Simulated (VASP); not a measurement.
# Co (P6_3/mmc) in VASP: notebook, part 2 of 2

VASP 6.6.1. Earlier steps stand in the parts before.

### Step 3. Single point, LDA

The input, INCAR:

```
SYSTEM = Co
  PREC = Accurate
  ENCUT = 600
  EDIFF = 1E-6
  ISMEAR = -1
  SIGMA = 0.1
  LREAL = .False.
  LASPH = .True.
  NELM = 120
  ALGO = Normal
  ISIF = 2
  LWAVE = .False.
  LCHARG = .True.
  GGA = CA
  LELF = .True.
  LVHAR = .True.
  NBANDS = 16
  GGA_COMPAT = .False.
```

The input, KPOINTS:

```
regular mesh
0
Gamma
  12 12 7
  0 0 0
```

The input, POSCAR:

```
Co
1.0
    2.3995686430      0.0000000000      0.0000000000
   -1.1997843215      2.0780874030      0.0000000000
    0.0000000000      0.0000000000      3.8656883379
Co
2
Direct
    0.3333333333      0.6666666667      0.2500000000
    0.6666666667      0.3333333333      0.7500000000
```

Potentials or basis: VASP PAW LDA potentials, release 64 (Co).

Started as:

```bash
cat potpaw_LDA.64/Co/POTCAR > POTCAR
mpirun -np 1 vasp_std > vasp.out
```

Run time: 21 s. Hardware: 1 thread of Intel Xeon 8481C, shared host; peak memory 0.14 GiB.

The run converged. Its results:

| Property | Result |
| --- | --- |
| Free energy | -16.1597 eV |
| Pressure | -1.0 GPa |
| Band gap on the k mesh | zero (bands 9 and 10 overlap by 1.68 eV) |

Levels at points of the mesh, in eV from the Fermi level:
| k point | band 5 | band 6 | band 7 | band 8 | band 9 | band 10 | band 11 | band 12 | band 13 | band 14 |
| --- | --- | --- | --- | --- | --- | --- | --- | --- | --- | --- |
| (0.00, 0.00, 0.00) | -2.11 | -1.70 | -1.70 | -1.28 | -1.28 | -0.06 | 0.12 | 0.12 | 7.95 | 22.89 |
| (0.50, 0.00, 0.00) | -2.33 | -2.07 | -1.64 | 0.29 | 0.42 | 0.48 | 2.17 | 4.36 | 10.89 | 11.65 |

Caveat: the run has no spin polarisation. Spin polarisation is off, so any magnetic state and its effect on volume and gap are missing.

### Step 4. Single point, LDA

The input, INCAR:

```
PREC = Accurate
ENCUT = 600
EDIFF = 1E-6
ISMEAR = 0
SIGMA = 0.1
LREAL = False
LASPH = True
NELM = 120
ALGO = Normal
ISIF = 2
LWAVE = False
LCHARG = False
NBANDS = 16
GGA_COMPAT = False
```

The input, KPOINTS:

```
Automatic mesh
0
Gamma
  15 15 8
```

POSCAR is that of step 3.

Potentials or basis: VASP PAW LDA potentials, release 64 (Co).

Started as:

```bash
cat potpaw_LDA.64/Co/POTCAR > POTCAR
mpirun -np 1 vasp_std > vasp.out
```

OUTCAR:

```text
PREC = Accurate
   ENCUT = 600
   EDIFF = 1E-6
   ISMEAR = 0
   LREAL = False
   LASPH = True
   NELM = 120
   ISIF = 2

 ion  position               nearest neighbor table
   1  0.333  0.667  0.250-   2 2.38   2 2.38   2 2.38   2 2.38   2 2.38   2 2.38
   2  0.667  0.333  0.750-   1 2.38   1 2.38   1 2.38   1 2.38   1 2.38   1 2.38

  LATTYP: Found a hexagonal cell.
 ALAT       =     2.3995686430
 C/A-ratio  =     1.6109930213

  Lattice vectors:

 A1 = (   2.3995686430,   0.0000000000,   0.0000000000)
 A2 = (  -1.1997843215,   2.0780874030,   0.0000000000)
 A3 = (   0.0000000000,   0.0000000000,   3.8656883379)

Analysis of symmetry for initial positions (statically):
=====================================================================
 Subroutine PRICEL returns:
 Original cell was already a primitive cell.

 Routine SETGRP: Setting up the symmetry group for a
 hexagonal supercell.

 Subroutine GETGRP returns: Found 24 space group operations
 (whereof 12 operations were pure point group operations)
 out of a pool of 24 trial point group operations.

[... 158 lines left out ...]
  ---------------------------------------------------
  ext. energy  EPLUGINS =         0.00000000
  ---------------------------------------------------
  free energy    TOTEN  =       -16.09198892 eV

  energy without entropy =      -16.06666314  energy(sigma->0) =      -16.07932603

 E-fermi :  11.7770     XC(G=0): -14.4631

 val. band max:       11.7755807734   @ k =   0.4000   0.2000   0.2500
 cond. band min:      11.7798407441   @ k =   0.2000   0.0667   0.3750
 fundamental gap:      0.0042599706
 Fermi energy:        11.7769612440

 k-point     1 :       0.0000    0.0000    0.0000
  band No.  band energies     occupation
      1       2.1780      2.00000
      2       6.4146      2.00000
      3       9.6242      2.00000
      4       9.6508      2.00000
      5       9.6508      2.00000
      6      10.0622      2.00000
[... 433 lines left out ...]
      3       7.4839      2.00000
      4       8.5829      2.00000
      5       9.2370      2.00000
      6       9.5099      2.00000
[... 8 lines left out ...]
     15      24.4318      0.00000
     16      26.4932      0.00000

 [... further k-points ...]
[... 5 lines left out ...]
  --------------------------------------------------------------------------------------
  -------------------------------------------------------------------------------------
  Total       -0.2281695     -0.2281695     -0.2255347      0.0000000      0.0000000      0.0000000
  in kB      -18.9646281    -18.9646281    -18.7456331      0.0000000      0.0000000      0.0000000
  external PRESSURE =     -18.8916298 kB  Pullay stress =       0.0000000 kB

 VOLUME and BASIS-vectors are now :
 -----------------------------------------------------------------------------
  energy-cutoff  :      600.00
  volume of cell :       19.28
      direct lattice vectors                 reciprocal lattice vectors
     2.399568643  0.000000000  0.000000000     0.416741568  0.240605857  0.000000000
    -1.199784321  2.078087403  0.000000000     0.000000000  0.481211713  0.000000000
     0.000000000  0.000000000  3.865688338     0.000000000  0.000000000  0.258686141

 POSITION                                       TOTAL-FORCE (eV/Angst)
 -----------------------------------------------------------------------------------
     -0.00000      1.38539      0.96642         0.000000      0.000000      0.000000
      1.19978      0.69270      2.89927        -0.000000     -0.000000      0.000000
 -----------------------------------------------------------------------------------
    total drift:                                0.000000     -0.000000     -0.000000

  FREE ENERGIE OF THE ION-ELECTRON SYSTEM (eV)
  ---------------------------------------------------
  free  energy   TOTEN  =       -16.0919889168 eV

  energy  without entropy=      -16.0666631373  energy(sigma->0) =      -16.07932603
```

OSZICAR:

```text
N       E                     dE             d eps       ncg     rms          rms(c)
DAV:   1     0.799771922215E+02    0.79977E+02   -0.92592E+03  4448   0.178E+03
DAV:   2    -0.162223486221E+02   -0.96200E+02   -0.88187E+02  4328   0.257E+02
DAV:   3    -0.187301098123E+02   -0.25078E+01   -0.24465E+01  5208   0.572E+01
DAV:   4    -0.187716190266E+02   -0.41509E-01   -0.41494E-01  6168   0.564E+00
DAV:   5    -0.187719939551E+02   -0.37493E-03   -0.37492E-03  5336   0.518E-01    0.165E+01
DAV:   6    -0.164826428775E+02    0.22894E+01   -0.10663E+01  4680   0.729E+01    0.476E+00
DAV:   7    -0.161419390038E+02    0.34070E+00   -0.14065E+00  5280   0.246E+01    0.221E+00
DAV:   8    -0.160987457933E+02    0.43193E-01   -0.17909E-02  7048   0.234E+00    0.709E-01
DAV:   9    -0.160921107388E+02    0.66351E-02   -0.12118E-03  6400   0.434E-01    0.817E-02
DAV:  10    -0.160919976570E+02    0.11308E-03   -0.90475E-05  5032   0.109E-01    0.358E-02
DAV:  11    -0.160919889810E+02    0.86760E-05   -0.60452E-06  6528   0.389E-02    0.502E-03
DAV:  12    -0.160919889168E+02    0.64259E-07   -0.65870E-07  3384   0.121E-02
   1 F= -.16091989E+02 E0= -.16079326E+02  d E =-.253258E-01
```

It took 34 s on 1 thread of Intel Xeon 8481C, shared host; peak memory 0.16 GiB.

Results:

* Free energy: -16.0920 eV
* Pressure: -1.9 GPa
* Band gap on the k mesh: zero (bands 9 and 10 overlap by 1.74 eV)

Caveat: the run has no spin polarisation.

### Step 5. Single point, LDA

The input, INCAR:

```
ALGO = Normal
EDIFF = 1E-6
ENCUT = 600
GGA = CA
GGA_COMPAT = F
ISIF = 2
ISMEAR = 0
LASPH = T
LCHARG = F
LREAL = F
LWAVE = F
NBANDS = 16
NELM = 120
PREC = Accurate
SIGMA = 0.01
```

The input, KPOINTS:

```
k-points
0
Gamma
  15 15 8
```

POSCAR is that of step 4.

Started as:

```bash
cat potpaw_LDA.64/Co/POTCAR > POTCAR
mpirun -np 1 vasp_std > vasp.out
```

It took 38 s on 1 thread of Intel Xeon 8481C, shared host; peak memory 0.16 GiB.

It converged, with:

```yaml
Free_energy: -16.0792 eV
Pressure: -2.1 GPa
Band_gap_on_the_k_mesh: zero (bands 9 and 10 overlap by 1.74 eV)
```

Stress tensor (GPa, compression positive):
```
-2.00  0.00  0.00
 0.00 -2.00  0.00
 0.00  0.00 -2.17
```

Levels at points of the mesh, in eV from the Fermi level:
| k point | band 6 | band 7 | band 8 | band 9 | band 10 | band 11 | band 12 | band 13 |
| --- | --- | --- | --- | --- | --- | --- | --- | --- |
| (0.00, 0.00, 0.00) | -1.71 | -1.71 | -1.30 | -1.30 | -0.07 | 0.10 | 0.10 | 7.94 |
| (0.00, 0.00, 0.50) | -2.21 | -2.21 | -2.21 | -0.28 | -0.28 | -0.28 | -0.28 | 16.71 |

Caveat: the run has no spin polarisation. Spin polarisation is off, so any magnetic state and its effect on volume and gap are missing.

### Step 6. Summary

| k mesh | smearing | gap on the mesh (eV) | pressure (GPa) |
| --- | --- | --- | --- |
| 15 × 15 × 8 | gaussian 0.3 eV | none | -0.7 |
| 12 × 12 × 7 | fermi-dirac 0.1 eV | none | -1.0 |
| 15 × 15 × 8 | gaussian 0.1 eV | none | -1.9 |
| 15 × 15 × 8 | gaussian 0.01 eV | none | -2.1 |

Alike in all rows: task single point; level LDA; potentials or basis VASP PAW LDA potentials, release 64 (Co); no spin polarisation; cell as given; cutoff (eV) 600.

Caveats: the run has no spin polarisation; so wide a smearing shifts energies and pressures (at least some runs).

Absolute energies hang on the potentials; compare differences alone.
